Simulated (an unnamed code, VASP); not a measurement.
# One calculation of Si2As, two programs

```xyz
6
Lattice="3.7182 0.0000 0.0000 0.0000 7.0343 0.0000 0.0000 0.0000 5.8555" Properties=species:S:1:pos:R:3 pbc="T T T"
Si    0.0000    5.8607    2.5840
Si    0.0000    1.1736    2.5840
Si    1.8591    2.3435    3.2715
Si    1.8591    4.6907    3.2715
As    0.0000    0.0000    6.3680
As    1.8591    3.5171   -0.5125
```

Alike in both runs: functional PBE; k mesh 10 × 6 × 6; occupations gaussian, width 0.1 eV; no spin polarisation.

The unnamed code relaxed the structure, and its values are those at the end. VASP's run is a single point on that final structure, the one shown.

|  | VASP | unnamed code |
| --- | --- | --- |
| version | VASP 6.6.1 | unnamed code |
| potentials or method | VASP PAW PBE potentials, release 64 (Si, As) | scalar-relativistic, plane waves, PAW |
| plane-wave cutoff (eV) | 520 | 420 |
| valence electrons in the cell | 26 | 46 |

|  | VASP | unnamed code | unnamed code less VASP |
| --- | --- | --- | --- |
| gap on the k mesh at the Fermi level (eV) | none | none | - |
| pressure (GPa) | 0.0 | 0.0 | -0.05 |
| rms of the force components (eV/Å) | 0.021 | 0.003 | -0.0181 |

A gap of «none» marks a metal or a gap that the smearing closes. VASP's potentials hold 26 valence electrons a cell and the unnamed code's 46, so a difference there can come from the potentials and not from the codes.

Cost of the runs:

- unnamed code: 68 s of wall time on 1 thread of an Arm Neoverse V1, started by `dft run input.yaml --threads 1 --pin off --max-ram 2560MiB --backend cpu --events-out ev --progress --plain --runs-dir out`.

Each time is that of a single run on a host shared with other jobs, which can slow it. The unnamed code's time covers its whole relaxation, of 2 steps. The unnamed code was a development build. These times show the scale of the cost.
